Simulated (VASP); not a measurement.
GaN: single point with r2SCAN

The system is GaN.

```
CELL_PARAMETERS angstrom
-3.18310 0.00000 0.00000
-1.59155 -2.75664 0.00000
0.00000 0.00000 11.11719
ATOMIC_POSITIONS crystal
Ga 0.33333 0.33333 0.14529
Ga 0.33333 0.33333 0.61156
Ga 0.66667 0.66667 0.84470
Ga 0.66667 0.66667 0.37843
N 0.33333 0.33333 0.78724
N 0.33333 0.33333 0.32097
N 0.66667 0.66667 0.08784
N 0.66667 0.66667 0.55411
```

This cell differs from its parent crystal: the distance across one plane changed.

| Property | Result |
| --- | --- |
| Program | VASP 6.6.1 |
| Task | single point |
| Functional | r2SCAN |
| Potentials or basis | VASP PAW PBE potentials, release 64 (Ga_d, N) |
| Cutoff | 520 eV |
| k mesh | 10 × 10 × 3 |
| Occupations | gaussian, width 0.05 eV |
| Spin | no spin polarisation |

| Property | Result |
| --- | --- |
| Pressure | -3.0 GPa |
| Largest force | 1.834 eV/Å |
| Band gap on the k mesh | 0.34 eV |

Forces in eV/Å, atoms in the order of the input:
```
Ga   0.000  0.000 -1.711
Ga   0.000  0.000 -0.791
Ga   0.000  0.000  1.834
Ga   0.000  0.000 -0.797
N    0.000  0.000  0.900
N    0.000  0.000  0.837
N    0.000  0.000 -1.013
N    0.000  0.000  0.741
```

Stress tensor (GPa, compression positive):
```
 0.01  0.00  0.00
 0.00  0.01  0.00
 0.00  0.00 -8.96
```

Levels at points of the mesh, in eV from the valence-band top:
| k point | band 32 | band 33 | band 34 | band 35 | band 36 | band 37 | band 38 | band 39 | band 40 | band 41 |
| --- | --- | --- | --- | --- | --- | --- | --- | --- | --- | --- |
| (0.00, 0.00, 0.00) | -1.23 | -1.23 | -0.95 | 0.00 | 0.00 | 0.34 | 2.96 | 3.63 | 4.30 | 5.61 |
| (0.50, 0.00, 0.00) | -3.41 | -2.83 | -2.62 | -1.60 | -1.35 | 2.35 | 3.35 | 4.40 | 4.62 | 5.29 |

Run time: 11 min on 1 thread of Intel Xeon 8259CL, with other jobs on the host, peak memory 0.29 GiB.

Caveat: the cell differs from its parent crystal (the distance across one plane changed); the PAW data sets were made with another functional, which shifts forces and pressure a little.
